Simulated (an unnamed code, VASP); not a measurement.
This is a calculation of B2P for the unnamed code.

File input:

```
crystal:
  lattice:
    - [1.51512, 0.87475, 3.92488]
    - [-1.51512, 0.87475, 3.92488]
    - [0.0, -1.7495, 3.92488]
  atoms:
    - { symbol: B, position: [0.42934, 0.42934, 0.42934] }
    - { symbol: B, position: [0.57066, 0.57066, 0.57066] }
    - { symbol: P, position: [0.0, 0.0, 0.0] }
hamiltonian:
  xc: { exchange: pbe, correlation: pbe, exx: { coeff: 0.25, omega: 0.6 } }
  pseudopotentials: { kind: paw }
kpoints:
  mp_grid: { grid: [5, 5, 5] }
scf:
  occupations: { method: fermi_dirac, width: 0.05 }
output:
  forces: true
  stress: true
  eigenvalues: true
```

Task: Translate it to VASP 6.6.1. Potentials there: VASP PAW PBE potentials, release 64 (B, P).

Result: As run (the cutoff follows the program's own potentials):

POSCAR

```
B2P
1.0
    1.5151200000      0.8747500000      3.9248800000
   -1.5151200000      0.8747500000      3.9248800000
    0.0000000000     -1.7495000000      3.9248800000
B P
2 1
Direct
    0.4293400000      0.4293400000      0.4293400000
    0.5706600000      0.5706600000      0.5706600000
    0.0000000000      0.0000000000      0.0000000000
```

INCAR.step1

```
PREC = Accurate ; ENCUT = 520
EDIFF = 1E-5 ; ISMEAR = -1
SIGMA = 0.05 ; LREAL = False
LASPH = True ; NELM = 80
ALGO = Normal ; ISIF = 2
LWAVE = True ; LCHARG = False
NBANDS = 12 ; GGA = PE
```

INCAR.step2

```
PREC = Accurate ; ENCUT = 520
EDIFF = 1E-7 ; ISMEAR = -1
SIGMA = 0.05 ; LREAL = False
LASPH = True ; NELM = 80
ALGO = Normal ; ISIF = 2
LWAVE = False ; LCHARG = False
GGA = PE ; LHFCALC = True
AEXX = 0.25 ; HFSCREEN = 0.6
PRECFOCK = Normal ; NBANDS = 12
ISTART = 1
```

The input KPOINTS:

```
Automatic mesh
0
Gamma
  5 5 5
```

Potentials or basis: VASP PAW PBE potentials, release 64 (B, P).

The run is started by

```sh
$ cat potpaw_PBE.64/B/POTCAR potpaw_PBE.64/P/POTCAR > POTCAR
$ cp INCAR.step1 INCAR
$ mpirun -np 1 vasp_std > vasp.out
$ cp INCAR.step2 INCAR
$ mpirun -np 1 vasp_std > vasp.out
```

Both were run:

|  | VASP | unnamed code | unnamed code less VASP |
| --- | --- | --- | --- |
| gap on the k mesh at the Fermi level (eV) | none | none | - |
| pressure (GPa) | -1.3 | -1.0 | +0.36 |
| traceless stress, the component that is largest in VASP (GPa) | 2.11 | 2.01 | -0.099 |
| rms of the force components (eV/Å) | 0.094 | 0.106 | +0.0122 |

VASP's potentials were made for PBE, not for PBE-based screened hybrid. Atom by atom the forces differ by 0.012 eV/Å (rms over components). A gap of «none» marks a metal or a gap that the smearing closes. With one functional, cell and mesh, what is left measures potentials, basis and numerics.

The k mesh is coarse, so the values compare programs but aren't converged.

Run times:

- unnamed code: 7.9 s of wall time on 1 NVIDIA H100 GPU, with 2 threads of an AMD EPYC 7R13 (Zen 3).

Each run was timed once on a shared host, so it is rough. A run may also have computed things that aren't shown. The unnamed code was a development build. These times show the scale of the cost.
